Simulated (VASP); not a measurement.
# WS2 (R3m) in VASP: further runs

Runs on WS2. Level: PBE+D3(BJ). Tasks: single point.

All numbers are computed with VASP 6.6.1; they aren't measurements. Logs are shortened: lines on timing, memory, paths and dates and some standing lists are left out, and cuts for length are marked.

## Step 1: The cell of the first run

The structure is trigonal, space group R3m (No. 160). The conventional cell has a = 3.200 Å, b = 3.200 Å, c = 17.631 Å, α = 90.00°, β = 90.00°, γ = 120.00°. Within 3.3 Å of W (site symmetry 3m) lie 6 S at 2.40 Å and 6 W at 3.20 Å. S (site symmetry 3m) has 3 W at 2.40 Å and 10 S at 3.06 to 3.37 Å within 3.4 Å. S (site symmetry 3m) has 3 W at 2.40 Å and 10 S at 3.06 to 3.37 Å within 3.4 Å.

## Step 2: Single point, PBE+D3(BJ)

Contents of INCAR:

```
PREC     = Accurate       # precision mode
ENCUT    = 520            # plane-wave cutoff, eV
EDIFF    = 1E-6           # SCF threshold, eV
ISMEAR   = 0              # smearing method
SIGMA    = 0.05           # smearing width, eV
LREAL    = F              # projectors in reciprocal space
LASPH    = T              # aspherical terms in the spheres
NELM     = 80             # most SCF steps
ALGO     = Normal         # electronic algorithm
ISIF     = 2              # what is computed and relaxed
LWAVE    = F              # write WAVECAR
LCHARG   = T              # write CHGCAR
GGA      = PE             # functional
IVDW     = 12             # dispersion correction
LELF     = T              # ELF
LVHAR    = T            
NBANDS   = 20             # bands
```

Contents of KPOINTS:

```
regular mesh
0
Gamma
  12 12 12
```

Contents of POSCAR:

```
WS2
1.0
    1.6002289337      0.9238926057      5.8771646679
   -1.6002289337      0.9238926057      5.8771646679
    0.0000000000     -1.8477852113      5.8771646679
W S
1 2
Direct
    0.9993445368      0.9993445368      0.9993445368
    0.7527776226      0.7527776226      0.7527776226
    0.5791778407      0.5791778407      0.5791778407
```

Potentials or basis: VASP PAW PBE potentials, release 64 (W_sv, S).

The run is started by

```bash
$ cat potpaw_PBE.64/W_sv/POTCAR potpaw_PBE.64/S/POTCAR > POTCAR
$ mpirun -np 1 vasp_std > vasp.out
```

OUTCAR:

```text
PREC = Accurate
   ENCUT = 520
   EDIFF = 1E-6
   ISMEAR = 0
   LREAL = F
   LASPH = T
   NELM = 80
   ISIF = 2
   GGA = PE
   IVDW = 12
 IVDW          = 12

 ion  position               nearest neighbor table
   1  0.999  0.999  0.999-   2 2.40   2 2.40   2 2.40   3 2.40   3 2.40   3 2.40
   2  0.753  0.753  0.753-   1 2.40   1 2.40   1 2.40
   3  0.579  0.579  0.579-   1 2.40   1 2.40   1 2.40

  LATTYP: Found a trigonal (rhomboedric) cell.
 ALAT       =     6.1607933516
 COS(alpha) =     0.8650661384

  Lattice vectors:

 A1 = (   1.6002289337,   0.9238926057,   5.8771646679)
 A2 = (  -1.6002289337,   0.9238926057,   5.8771646679)
 A3 = (   0.0000000000,  -1.8477852113,   5.8771646679)

Analysis of symmetry for initial positions (statically):
=====================================================================
 Subroutine PRICEL returns:
 Original cell was already a primitive cell.

 Routine SETGRP: Setting up the symmetry group for a
 trigonal (rhombohedral) supercell.

 Subroutine GETGRP returns: Found  6 space group operations
 (whereof  6 operations were pure point group operations)
 out of a pool of 12 trial point group operations.

The static configuration has the point symmetry C_3v.

Analysis of symmetry for dynamics (positions and initial velocities):
=====================================================================
 Subroutine PRICEL returns:
 Original cell was already a primitive cell.

 Routine SETGRP: Setting up the symmetry group for a
 trigonal (rhombohedral) supercell.

 Subroutine GETGRP returns: Found  6 space group operations
 (whereof  6 operations were pure point group operations)
 out of a pool of 12 trial point group operations.

The dynamic configuration has the point symmetry C_3v.

 Subroutine INISYM returns: Found  6 space group operations
 (whereof  6 operations are pure point group operations),
 and found     1 'primitive' translations

----------------------------------------------------------------------------------------

                                     Primitive cell

  volume of cell :      52.1342

  direct lattice vectors                    reciprocal lattice vectors
     1.600228934  0.923892606  5.877164668     0.312455293  0.180396147  0.056716691
[... 83 lines left out ...]
   LNONCOLLINEAR =      F non collinear calculations
   LSORBIT =      F    spin-orbit coupling
   LASPH  =      T    aspherical Exc in radial PAW
   ENCUT  =  520.0 eV  38.22 Ry    6.18 a.u.  11.45 11.45 11.45*2*pi/ulx,y,z
   NELM   =     80;   NELMIN=  2; NELMDL= -5     # of ELM steps
   EDIFF  = 0.1E-05   stopping-criterion for ELM
   LREAL  =      F    real-space projection
   EDIFFG = 0.1E-04   stopping-criterion for IOM
   NSW    =      0    number of steps for IOM
   IBRION =     -1    ionic relax: 0-MD 1-quasi-New 2-CG
   NFREE  =      0    steps in history (QN), initial steepest desc. (CG)
   ISIF   =      2    stress and relaxation
   ISYM   =      2    0-nonsym 1-usesym 2-fastsym
   POTIM  = 0.5000    time-step for ionic-motion
   TEBEG  =    0.0;   TEEND  =   0.0 temperature during run
   PSTRESS=    0.0 pullay stress
   NELECT =      26.0000    total number of electrons
   NUPDOWN=      -1.0000    fix difference up-down
   EMIN   =  10.00;   EMAX   =-10.00  energy-range for DOS
   EFERMI =   0.00;   METHOD = LEGACY
   ISMEAR =     0;   SIGMA  =   0.05  broadening in eV -4-tet -1-fermi 0-gaus
   EFERMI_NEDOS =   21; number of points for ismear=-14 and -15
   IALGO  =     38    algorithm
   IMIX   =      4    mixing-type and parameters
     AMIX     =   0.40;   BMIX     =  1.00
     AMIX_MAG =   1.60;   BMIX_MAG =  1.00
  volume/ion in A,a.u.               =      17.38       117.27
  Fermi-wavevector in a.u.,A,eV,Ry     =   1.298250  2.453337 22.931986  1.685453
  Thomas-Fermi vector in A             =   2.429591
   LORBIT       =      0    0 simple, 1 ext, 2 COOP (PROOUT), +10 PAW based schemes
   GGA     = PE    functional components
   LHFCALC =     F    Hartree Fock is set to
   AEXX    =    0.0000 exact exchange contribution
   IVDW    =    12    specifies the selected vdW correction
   LEPSILON=     F    determine dielectric tensor
   LRPA    =     F    only Hartree local field effects (RPA)
 non-spin polarized calculation
 Gauss-broadening in eV      SIGMA  =   0.05
  energy-cutoff  :      520.00
  volume of cell :       52.13
 maximum number of plane-waves:      1422
 NGX is ok and might be reduce to    48

 number of electron      26.0000001 magnetization

 Free energy of the ion-electron system (eV)
  ---------------------------------------------------
  ext. energy  EPLUGINS =         0.00000000
  ---------------------------------------------------
  free energy    TOTEN  =       -23.55287407 eV

  energy without entropy =      -23.55287407  energy(sigma->0) =      -23.55287407

 E-fermi :   8.4736     XC(G=0): -11.1066

 val. band max:        8.0958767328   @ k =   0.5000   0.5000   0.5000
 cond. band min:       8.7449015808   @ k =  -0.1667   0.5000   0.1667
 fundamental gap:      0.6490248480
 Fermi energy:         8.4735791057

 k-point     1 :       0.0000    0.0000    0.0000
  band No.  band energies     occupation
      1     -66.8878      2.00000
      2     -31.1258      2.00000
      3     -31.0034      2.00000
      4     -31.0034      2.00000
      5      -7.9230      2.00000
      6      -5.6790      2.00000
[... 541 lines left out ...]
     19      15.8982      0.00000
     20      16.1366      0.00000

 [... further k-points ...]

------------------------ aborting loop because EDIFF is reached ----------------------------------------

 Edisp (eV)   -1.31178

 E8    (eV) :    -0.5517

  FORCE on cell =-STRESS in cart. coord.  units (eV):
  Direction    XX          YY          ZZ          XY          YZ          ZX
  --------------------------------------------------------------------------------------
  -------------------------------------------------------------------------------------
  Total      -0.67802    -0.67802     1.80428     0.00000     0.00000     0.00000
  in kB     -20.83669   -20.83669    55.44869     0.00000     0.00000     0.00000
  external pressure =        4.59 kB  Pullay stress =        0.00 kB

 VOLUME and BASIS-vectors are now :
 -----------------------------------------------------------------------------
  energy-cutoff  :      520.00
  volume of cell :       52.13
      direct lattice vectors                 reciprocal lattice vectors
     1.600228934  0.923892606  5.877164668     0.312455293  0.180396147  0.056716691
    -1.600228934  0.923892606  5.877164668    -0.312455293  0.180396147  0.056716691
     0.000000000 -1.847785211  5.877164668     0.000000000 -0.360792295  0.056716691

 POSITION                                       TOTAL-FORCE (eV/Angst)
 -----------------------------------------------------------------------------------
      0.00000      0.00000     17.61994         0.000000      0.000000      0.001542
      0.00000      0.00000     13.27259         0.000000      0.000000      0.507417
      0.00000      0.00000     10.21177         0.000000     -0.000000     -0.508959
 -----------------------------------------------------------------------------------
    total drift:                               -0.000000     -0.000000      0.000246

  FREE ENERGIE OF THE ION-ELECTRON SYSTEM (eV)
  ---------------------------------------------------
  free  energy   TOTEN  =       -24.8646535979 eV

  energy  without entropy=      -24.8646535979  energy(sigma->0) =      -24.86465360
```

OSZICAR:

```text
N       E                     dE             d eps       ncg     rms          rms(c)
DAV:   1     0.198097591818E+03    0.19810E+03   -0.12996E+04  7560   0.130E+03
DAV:   2    -0.144287035754E+02   -0.21253E+03   -0.20563E+03  8720   0.344E+02
DAV:   3    -0.247676617189E+02   -0.10339E+02   -0.10225E+02  9472   0.711E+01
DAV:   4    -0.249142465431E+02   -0.14658E+00   -0.14645E+00  9124   0.912E+00
DAV:   5    -0.249167008796E+02   -0.24543E-02   -0.24542E-02  9288   0.124E+00    0.270E+01
DAV:   6    -0.237177776194E+02    0.11989E+01   -0.63068E+00  8368   0.171E+01    0.112E+01
DAV:   7    -0.235937916662E+02    0.12399E+00   -0.12338E+00  7956   0.642E+00    0.575E+00
DAV:   8    -0.235539870310E+02    0.39805E-01   -0.22141E-01  8884   0.320E+00    0.128E+00
DAV:   9    -0.235530937902E+02    0.89324E-03   -0.94096E-03  9620   0.699E-01    0.533E-01
DAV:  10    -0.235528818981E+02    0.21189E-03   -0.37203E-03  8824   0.413E-01    0.749E-02
DAV:  11    -0.235528594561E+02    0.22442E-04   -0.51290E-04  8528   0.145E-01    0.521E-02
DAV:  12    -0.235528734042E+02   -0.13948E-04   -0.73483E-05  8628   0.647E-02    0.164E-02
DAV:  13    -0.235528741782E+02   -0.77401E-06   -0.14753E-05  8744   0.284E-02    0.536E-03
DAV:  14    -0.235528740659E+02    0.11231E-06   -0.11076E-06  5596   0.689E-03
   1 F= -.24864654E+02 E0= -.24864654E+02  d E =-.621552E-16
```

It took 6.7 min on 1 thread of AMD EPYC 9R45 (Zen 5), shared host; peak memory 0.41 GiB.

Results:

```yaml
Free_energy: -24.8647 eV
Pressure: 0.5 GPa
Largest_force: 0.509 eV/Å
Band_gap_on_the_k_mesh: 0.65 eV (least direct gap 1.66 eV)
Dispersion_energy_per_atom: -0.437 eV
```

Forces in eV/Å, atoms in the order of the input:
```
W    0.000  0.000  0.002
S    0.000  0.000  0.507
S    0.000  0.000 -0.509
```

Levels at points of the mesh, in eV from the valence-band top:
```
           k point  band 9  band 10  band 11  band 12  band 13  band 14  band 15  band 16  band 17  band 18
(0.00, 0.00, 0.00)   -4.06    -2.83    -2.83    -1.33    -1.28     1.76     1.76     2.23     2.23     4.17
(0.50, 0.00, 0.00)   -5.60    -4.63    -2.67    -2.29    -1.99     1.80     2.19     3.27     3.47     4.22
(0.50, 0.50, 0.00)   -5.25    -4.49    -3.41    -2.60    -1.85     1.72     2.29     2.85     4.19     4.77
(0.50, 0.50, 0.50)   -4.09    -4.09    -2.77    -2.77     0.00     1.89     1.89     2.02     2.02     4.39
```

Caveat: the stress differs along the axes, from -2 to 6 GPa; spin-orbit coupling is left out, which moves the levels of the heavy elements. A k mesh can miss the band edges.

(Part 1 of 2 ends here.)
